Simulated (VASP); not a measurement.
## NiGe: single point with PBE

Crystal: NiGe.

```
CELL_PARAMETERS angstrom
5.25159 0.00000 0.00000
0.00000 3.39356 0.00000
0.00000 0.00000 5.60755
ATOMIC_POSITIONS crystal
Ni 0.99005 0.75000 0.18493
Ni 0.00995 0.25000 0.81507
Ni 0.50995 0.25000 0.68493
Ni 0.49005 0.75000 0.31507
Ge 0.81618 0.75000 0.58966
Ge 0.18382 0.25000 0.41034
Ge 0.68382 0.25000 0.08966
Ge 0.31618 0.75000 0.91034
```

| Quantity | Value |
| --- | --- |
| Program | VASP 6.6.1 |
| Task | single point |
| Functional | PBE |
| Potentials or basis | VASP PAW PBE potentials, release 64 (Ni, Ge_d) |
| Cutoff | 520 eV |
| k mesh | 8 × 10 × 6 |
| Occupations | gaussian, width 0.1 eV |
| Spin | no spin polarisation |
| Dipole correction | no |
| Further INCAR settings | ALGO = Normal; EDIFF = 1e-06; NBANDS = 58 |

```
Pressure               : 15.9 GPa
Largest force          : 0.008 eV/Å
Band gap on the k mesh : zero (bands 48 and 49 overlap by 1.63 eV)
```

Forces on the atoms (eV/Å):
```
Ni  -0.007  0.000 -0.003
Ni   0.007  0.000  0.003
Ni   0.007  0.000 -0.003
Ni  -0.007  0.000  0.003
Ge   0.001  0.000  0.007
Ge  -0.001  0.000 -0.007
Ge  -0.001  0.000  0.007
Ge   0.001  0.000 -0.007
```

Stress tensor (GPa, compression positive):
```
15.93  0.00  0.00
 0.00 15.82  0.00
 0.00  0.00 15.92
```

Levels at points of the mesh, in eV from the Fermi level:
| k point | band 45 | band 46 | band 47 | band 48 | band 49 | band 50 | band 51 | band 52 |
| --- | --- | --- | --- | --- | --- | --- | --- | --- |
| (0.00, 0.00, 0.00) | -1.64 | -1.11 | -1.11 | -0.93 | 0.75 | 0.81 | 4.09 | 4.22 |
| (0.50, 0.00, 0.00) | -1.71 | -1.71 | 0.79 | 0.79 | 1.41 | 1.41 | 3.37 | 3.37 |
| (0.00, 0.50, 0.00) | -1.79 | -1.79 | -1.28 | -1.28 | -0.56 | -0.56 | 2.16 | 2.16 |
| (0.50, 0.50, 0.00) | -1.54 | -1.54 | -1.54 | -1.54 | 0.46 | 0.46 | 0.46 | 0.46 |
| (0.00, 0.00, 0.50) | -1.34 | -1.34 | -0.17 | -0.17 | 1.11 | 1.11 | 2.91 | 2.91 |
| (0.50, 0.00, 0.50) | -0.98 | -0.98 | 0.68 | 0.68 | 2.66 | 2.66 | 2.81 | 2.81 |
| (0.00, 0.50, 0.50) | -1.78 | -1.78 | -1.60 | -1.60 | 0.38 | 0.38 | 0.83 | 0.83 |
| (0.50, 0.50, 0.50) | -1.72 | -1.72 | -1.72 | -1.72 | 2.78 | 2.78 | 2.78 | 2.78 |

It took 7.3 min on 1 thread of Intel(R) Xeon(R) Platinum 8488C (Sapphire Rapids), on a shared host, peak memory 0.58 GiB.

Caveat: the cell stands under pressure. Spin polarisation is off, so any magnetic state and its effect on volume and gap are missing.
